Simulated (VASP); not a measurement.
The system is CdS4.

```
Cd S
1.0
    -3.07065    3.07065    3.07065
     3.07065   -3.07065    3.07065
     3.07065    3.07065   -3.07065
Cd S
1 4
Cartesian
  0.0000 0.0000 0.0000
  1.5353 1.5353 -1.5353
  1.5353 -1.5353 1.5353
  -1.5353 1.5353 1.5353
  1.5353 1.5353 1.5353
```

The cell was generated, and may not be a known phase.

```yaml
Program: VASP 6.6.1
Task: relaxation of cell and atoms
Functional: PBE
Potentials_or_basis: VASP PAW PBE potentials, release 64 (Cd, S)
Cutoff: 600 eV
k_mesh: 10 × 10 × 10
Occupations: gaussian, width 0.1 eV
Spin: no spin polarisation
```

At the start: pressure -1.8 GPa; volume 23.16 Å³/atom.

Problem. How do energy, volume and symmetry change on relaxing?

Solution. Over 3 steps the energy falls by 4.6 meV/atom and the volume is 22.39 Å³/atom (-3.3 %); space group Im-3m (No. 229, to 0.1 Å) before and after.

The path:
| step | energy change (eV) | largest force (eV/Å) | pressure (GPa) | volume (Å³) |
| --- | --- | --- | --- | --- |
| 1 | 0.0000 | 0.0000 | -1.84 | 115.81 |
| 2 | -0.0223 | 0.0000 | 0.30 | 111.41 |
| 3 | -0.0228 | 0.0000 | 0.00 | 111.96 |

Final structure:
```cif
data_structure
_symmetry_space_group_name_H-M 'P 1'
_symmetry_Int_Tables_number 1
_cell_length_a 5.2589
_cell_length_b 5.2589
_cell_length_c 5.2589
_cell_angle_alpha 109.471
_cell_angle_beta 109.471
_cell_angle_gamma 109.471
_cell_volume 111.96
loop_
_atom_site_label
_atom_site_type_symbol
_atom_site_fract_x
_atom_site_fract_y
_atom_site_fract_z
_atom_site_occupancy
Cd1 Cd 0.00000 0.00000 0.00000 1
S1 S 0.00000 0.00000 0.50000 1
S2 S 0.00000 0.50000 0.00000 1
S3 S 0.50000 0.00000 0.00000 1
S4 S 0.50000 0.50000 0.50000 1
```

Run time: the PBE cell relaxation behind this (5 atoms in its input) took 2.6 min of wall time on one MPI rank of Intel Xeon 6975P-C (Granite Rapids). Command: `mpirun -np 1 vasp_std > vasp.out`. The host was shared with other jobs, which can slow a run.
